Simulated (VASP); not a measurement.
# WO4H2 in VASP: notebook

WO4H2 is run at these levels: PBE; tasks: single point.

Program: VASP 6.6.1. These are calculated values, not measurements. Logs are shortened: lines on timing, memory, paths and dates and some standing lists are left out, and cuts for length are marked.

### Step 1. The cell of the first run

The cell holds a molecule in a box, 7 atoms: a = 11.690 Å, b = 12.130 Å, c = 12.130 Å, α = 90.00°, β = 90.00°, γ = 90.00°.

### Step 2. Single point, PBE

File INCAR:

```
SYSTEM = H2WO4
PREC     = Accurate       ! precision mode
ENCUT    = 520            ! plane-wave cutoff, eV
EDIFF    = 1E-6           ! SCF threshold, eV
ISMEAR   = 0              ! smearing method
SIGMA    = 0.01           ! smearing width, eV
LREAL    = .FALSE.        ! projectors in reciprocal space
LASPH    = .TRUE.         ! aspherical terms in the spheres
NELM     = 60             ! most SCF steps
ALGO     = Normal         ! electronic algorithm
ISIF     = 2              ! what is computed and relaxed
LWAVE    = .FALSE.        ! write WAVECAR
LCHARG   = .FALSE.        ! write CHGCAR
GGA      = PE             ! functional
NBANDS   = 29             ! bands
```

File KPOINTS:

```
regular mesh
0
G
  1 1 1
  0 0 0
```

File POSCAR:

```
H2WO4
1.0
   11.6900000000      0.0000000000      0.0000000000
    0.0000000000     12.1300000000      0.0000000000
    0.0000000000      0.0000000000     12.1300000000
W O H
1 4 2
Direct
    0.5292053000      0.4584435300      0.5415210200
    0.6148015400      0.5377411400      0.6289835100
    0.4360881100      0.3788392400      0.6211253100
    0.6148015400      0.3709810400      0.4622225900
    0.4277185600      0.5661310800      0.4338334700
    0.3849444000      0.6289835100      0.4631401500
    0.3849444000      0.5368235800      0.3709810400
```

Potentials or basis: VASP PAW PBE potentials, release 64 (W_sv, O, H).

Command:

```
$ cat potpaw_PBE.64/W_sv/POTCAR potpaw_PBE.64/O/POTCAR potpaw_PBE.64/H/POTCAR > POTCAR
$ mpirun -np 1 vasp_gam > vasp.out
```

OUTCAR:

```text
SYSTEM = H2WO4
   PREC = Accurate
   ENCUT = 520
   EDIFF = 1E-6
   ISMEAR = 0
   LREAL = .FALSE.
   LASPH = .TRUE.
   NELM = 60
   ISIF = 2
   GGA = PE

 ion  position               nearest neighbor table
   1  0.529  0.458  0.542-   3 1.75   2 1.75   4 1.75   5 2.20
   2  0.615  0.538  0.629-   1 1.75
   3  0.436  0.379  0.621-   1 1.75
   4  0.615  0.371  0.462-   1 1.75
   5  0.428  0.566  0.434-   6 0.98   7 0.98   1 2.20
   6  0.385  0.629  0.463-   5 0.98
   7  0.385  0.537  0.371-   5 0.98

  LATTYP: Found a simple tetragonal cell.
 ALAT       =    12.1300000000
 C/A-ratio  =     0.9637262984

  Lattice vectors:

 A1 = (   0.0000000000,  12.1300000000,   0.0000000000)
 A2 = (   0.0000000000,   0.0000000000,  12.1300000000)
 A3 = (  11.6900000000,   0.0000000000,   0.0000000000)

Analysis of symmetry for initial positions (statically):
=====================================================================
 Subroutine PRICEL returns:
 Original cell was already a primitive cell.

 Routine SETGRP: Setting up the symmetry group for a
 simple tetragonal supercell.

 Subroutine GETGRP returns: Found  2 space group operations
 (whereof  1 operations were pure point group operations)
 out of a pool of 16 trial point group operations.

The static configuration has the point symmetry C_1 .
 The point group associated with its full space group is C_1h.

Analysis of symmetry for dynamics (positions and initial velocities):
=====================================================================
 Subroutine PRICEL returns:
 Original cell was already a primitive cell.

 Routine SETGRP: Setting up the symmetry group for a
 simple tetragonal supercell.

 Subroutine GETGRP returns: Found  2 space group operations
 (whereof  1 operations were pure point group operations)
 out of a pool of 16 trial point group operations.

The dynamic configuration has the point symmetry C_1 .
 The point group associated with its full space group is C_1h.

 Subroutine INISYM returns: Found  2 space group operations
 (whereof  1 operations are pure point group operations),
 and found     1 'primitive' translations

----------------------------------------------------------------------------------------

                                     Primitive cell

  volume of cell :    1720.0304

[... 75 lines left out ...]
   LREAL  =      F    real-space projection
   EDIFFG = 0.1E-04   stopping-criterion for IOM
   NSW    =      0    number of steps for IOM
   IBRION =     -1    ionic relax: 0-MD 1-quasi-New 2-CG
   NFREE  =      0    steps in history (QN), initial steepest desc. (CG)
   ISIF   =      2    stress and relaxation
   ISYM   =      2    0-nonsym 1-usesym 2-fastsym
   POTIM  = 0.5000    time-step for ionic-motion
   TEBEG  =    0.0;   TEEND  =   0.0 temperature during run
   PSTRESS=    0.0 pullay stress
   NELECT =      40.0000    total number of electrons
   NUPDOWN=      -1.0000    fix difference up-down
   EMIN   =  10.00;   EMAX   =-10.00  energy-range for DOS
   EFERMI =   0.00;   METHOD = LEGACY
   ISMEAR =     0;   SIGMA  =   0.01  broadening in eV -4-tet -1-fermi 0-gaus
   EFERMI_NEDOS =   21; number of points for ismear=-14 and -15
   IALGO  =     38    algorithm
   IMIX   =      4    mixing-type and parameters
     AMIX     =   0.40;   BMIX     =  1.00
     AMIX_MAG =   1.60;   BMIX_MAG =  1.00
  volume/ion in A,a.u.               =     245.72      1658.19
  Fermi-wavevector in a.u.,A,eV,Ry     =   0.467286  0.883043  2.970917  0.218356
  Thomas-Fermi vector in A             =   1.457623
   LORBIT       =      0    0 simple, 1 ext, 2 COOP (PROOUT), +10 PAW based schemes
   GGA     = PE    functional components
   LHFCALC =     F    Hartree Fock is set to
   AEXX    =    0.0000 exact exchange contribution
   IVDW    =     0    specifies the selected vdW correction
   LEPSILON=     F    determine dielectric tensor
   LRPA    =     F    only Hartree local field effects (RPA)
 non-spin polarized calculation
 Gauss-broadening in eV      SIGMA  =   0.01
  energy-cutoff  :      520.00
  volume of cell :     1720.03
 maximum number of plane-waves:     23168
 NGX is ok and might be reduce to    90

 number of electron      39.9999989 magnetization

 Free energy of the ion-electron system (eV)
  ---------------------------------------------------
  ext. energy  EPLUGINS =         0.00000000
  ---------------------------------------------------
  free energy    TOTEN  =       -47.92244841 eV

  energy without entropy =      -47.92244841  energy(sigma->0) =      -47.92244841

 E-fermi :  -5.9456     XC(G=0):  -0.8790

 val. band max:       -6.1656490412   @ k =   0.0000   0.0000   0.0000
 cond. band min:      -3.0581523245   @ k =   0.0000   0.0000   0.0000
 fundamental gap:      3.1074967168
 Fermi energy:        -5.9456274593

 k-point     1 :       0.0000    0.0000    0.0000
  band No.  band energies     occupation
      1     -79.5460      2.00000
      2     -44.0611      2.00000
      3     -43.9799      2.00000
      4     -43.9728      2.00000
      5     -29.0810      2.00000
      6     -22.1688      2.00000
[... 21 lines left out ...]
     28       0.4716      0.00000
     29       0.5487      0.00000

------------------------ aborting loop because EDIFF is reached ----------------------------------------

  FORCE on cell =-STRESS in cart. coord.  units (eV):
  Direction    XX          YY          ZZ          XY          YZ          ZX
  --------------------------------------------------------------------------------------
  -------------------------------------------------------------------------------------
  Total       -0.2940179     -0.2069883     -0.2069883      0.3691428      0.2730204     -0.3691437
  in kB       -0.2738724     -0.1928059     -0.1928059      0.3438499      0.2543136     -0.3438507
  external PRESSURE =      -0.2198281 kB  Pullay stress =       0.0000000 kB

 VOLUME and BASIS-vectors are now :
 -----------------------------------------------------------------------------
  energy-cutoff  :      520.00
  volume of cell :     1720.03
      direct lattice vectors                 reciprocal lattice vectors
    11.690000000  0.000000000  0.000000000     0.085543199  0.000000000  0.000000000
     0.000000000 12.130000000  0.000000000     0.000000000  0.082440231  0.000000000
     0.000000000  0.000000000 12.130000000     0.000000000  0.000000000  0.082440231

 POSITION                                       TOTAL-FORCE (eV/Angst)
 -----------------------------------------------------------------------------------
      6.18641      5.56092      6.56865        -0.206134      0.093391     -0.093391
      7.18703      6.52280      7.62957         0.070833      0.155580      0.054967
      5.09787      4.59532      7.53425        -0.113898     -0.059779      0.059779
      7.18703      4.50000      5.60676         0.070833     -0.054967     -0.155580
      5.00003      6.86717      5.26240        -0.098805      0.013003     -0.013003
      4.50000      7.62957      5.61789         0.138586     -0.134648      0.012580
      4.50000      6.51167      4.50000         0.138586     -0.012580      0.134648
 -----------------------------------------------------------------------------------
    total drift:                                0.000573      0.005391      0.007150

  FREE ENERGIE OF THE ION-ELECTRON SYSTEM (eV)
  ---------------------------------------------------
  free  energy   TOTEN  =       -47.9224484096 eV

  energy  without entropy=      -47.9224484096  energy(sigma->0) =      -47.92244841
```

OSZICAR:

```text
N       E                     dE             d eps       ncg     rms          rms(c)
DAV:   1     0.375391559495E+03    0.37539E+03   -0.15196E+04    74   0.896E+02
DAV:   2     0.973138978156E+02   -0.27808E+03   -0.26352E+03    92   0.177E+02
DAV:   3    -0.475707955661E+02   -0.14488E+03   -0.14441E+03    76   0.117E+02
[... 18 lines left out ...]
DAV:  22    -0.479224367067E+02   -0.13477E-04   -0.50260E-07    60   0.254E-03    0.491E-04
DAV:  23    -0.479224450380E+02   -0.83313E-05   -0.22448E-07    55   0.165E-03    0.227E-04
DAV:  24    -0.479224469717E+02   -0.19337E-05   -0.69192E-08    55   0.899E-04    0.963E-05
DAV:  25    -0.479224482294E+02   -0.12577E-05   -0.53082E-08    50   0.765E-04    0.423E-05
DAV:  26    -0.479224484096E+02   -0.18017E-06   -0.63492E-09    60   0.389E-04
   1 F= -.47922448E+02 E0= -.47922448E+02  d E =0.000000E+00
```

stdout:

```text
POSCAR found type information on POSCAR W O H
 POSCAR found :  3 types and       7 ions
 scaLAPACK will be used
 LDA part: xc-table for (Slater+PW92), standard interpolation
 POSCAR, INCAR and KPOINTS ok, starting setup
 FFT: planning ... GRIDC
 FFT: planning ... GRID_SOFT
 FFT: planning ... GRID
 WAVECAR not read
 entering main loop
```

Wall time 5.6 min (1 thread of Intel Xeon 8259CL, shared host); peak memory 1.2 GiB.

What came out:

* Free energy: -47.9224 eV
* Largest force: 0.245 eV/Å
* Gap between the frontier levels: 3.11 eV

Forces in eV/Å, atoms in the order of the input:
```
W   -0.206  0.093 -0.093
O    0.071  0.156  0.055
O   -0.114 -0.060  0.060
O    0.071 -0.055 -0.156
O   -0.099  0.013 -0.013
H    0.139 -0.135  0.013
H    0.139 -0.013  0.135
```

Caveat: spin-orbit coupling is left out, which moves the levels of the heavy elements.

### Step 3. Single point, PBE, non-collinear spin, zero start, spin-orbit coupling

File INCAR:

```
PREC = Accurate
ENCUT = 520
EDIFF = 1E-6
ISMEAR = 0
SIGMA = 0.01
LREAL = False
LASPH = True
NELM = 150
ALGO = Normal
ISIF = 2
LWAVE = False
LCHARG = False
MAGMOM = 0 0 0 0 0 0 0 0 0 0 0 0 0 0 0 0 0 0 0 0 0
LORBIT = 11
LSORBIT = True
GGA_COMPAT = False
LORBMOM = True
LMAXMIX = 4
GGA = PE
NBANDS = 57
```

File KPOINTS:

```
regular mesh
0
Gamma
  1 1 1
```

POSCAR is that of step 2.

Potentials or basis: VASP PAW PBE potentials, release 64 (W_sv, O, H).

Command:

```
$ cat potpaw_PBE.64/W_sv/POTCAR potpaw_PBE.64/O/POTCAR potpaw_PBE.64/H/POTCAR > POTCAR
$ mpirun -np 1 vasp_ncl > vasp.out
```

Wall time 34 min (1 thread of Intel Xeon 8259CL, shared host); peak memory 3.9 GiB.

The run converged. Its results:

```yaml
Free_energy: -48.6602 eV
Largest_force: 0.252 eV/Å
Net_moment: 0.00 μB per cell
Valence_electrons_inside_the_program's_atomic_spheres: W 12.44; O 4.97, 5.21 (each value once); H 0.71
```

Forces in eV/Å, atoms in the order of the input:
```
W   -0.210  0.099 -0.099
O    0.077  0.149  0.062
O   -0.109 -0.067  0.067
O    0.077 -0.062 -0.149
O   -0.111  0.028 -0.028
H    0.138 -0.135  0.012
H    0.138 -0.012  0.135
```

Moments on the atoms (μB; x, y, z):
```
W   0.00 0.00 0.00
O   0.00 0.00 0.00
O   0.00 0.00 0.00
O   0.00 0.00 0.00
O   0.00 0.00 0.00
H   0.00 0.00 0.00
H   0.00 0.00 0.00
```
